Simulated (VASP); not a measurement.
A run of VASP 6.6.1 is set up as follows.

Contents of INCAR:

```
ALGO = Normal ; EDIFF = 1E-6
ENCUT = 520 ; GGA = PS
ISIF = 2 ; ISMEAR = -1
LASPH = T ; LCHARG = F
LDAU = T ; LDAUJ = 0 0
LDAUL = 2 -1 ; LDAUPRINT = 1
LDAUTYPE = 2 ; LDAUU = 6 0
LMAXMIX = 4 ; LREAL = F
LWAVE = F ; NBANDS = 25
NELM = 150 ; PREC = Accurate
SIGMA = 0.05
```

The input KPOINTS:

```
k-points
0
Gamma
  10 10 5
```

The input POSCAR:

```
CuO
1.0
    2.3418500000     -1.7113000000      0.0000000000
    2.3418500000      1.7113000000      0.0000000000
   -0.8500274268      0.0000000000      5.0578693947
Cu O
2 2
Direct
    0.5000000000      0.0000000000      0.5000000000
    0.0000000000      0.5000000000      0.0000000000
    0.4184000000      0.5816000000      0.7500000000
    0.5816000000      0.4184000000      0.2500000000
```

Potentials or basis: VASP PAW PBE potentials, release 64 (Cu, O).

Launch:

```bash
$ cat potpaw_PBE.64/Cu/POTCAR potpaw_PBE.64/O/POTCAR > POTCAR
$ mpirun -np 1 vasp_std > vasp.out
```

Question: What does it give for the pressure?

Answer: -6.8 GPa.

Question: What does it give for the band gap on the k mesh?

Answer: Zero (bands 17 and 18 overlap by 0.66 eV).

Question: Estimate the largest force.

Answer: 0.284 eV/Å.

Stress tensor (GPa, compression positive):
```
-6.98  0.00  0.26
 0.00 -4.33  0.00
 0.26  0.00 -9.05
```

Caveat: the cell stands under tension; the PAW data sets were made with another functional, which shifts forces and pressure a little; U without spin polarisation on a metal has little footing.

Time and hardware: a run of the PBEsol+U single point behind this (4 atoms in its input) took 56 s (wall time) on one MPI rank of AMD EPYC 9R45 (Zen 5). The host was shared with other jobs, which can slow a run.
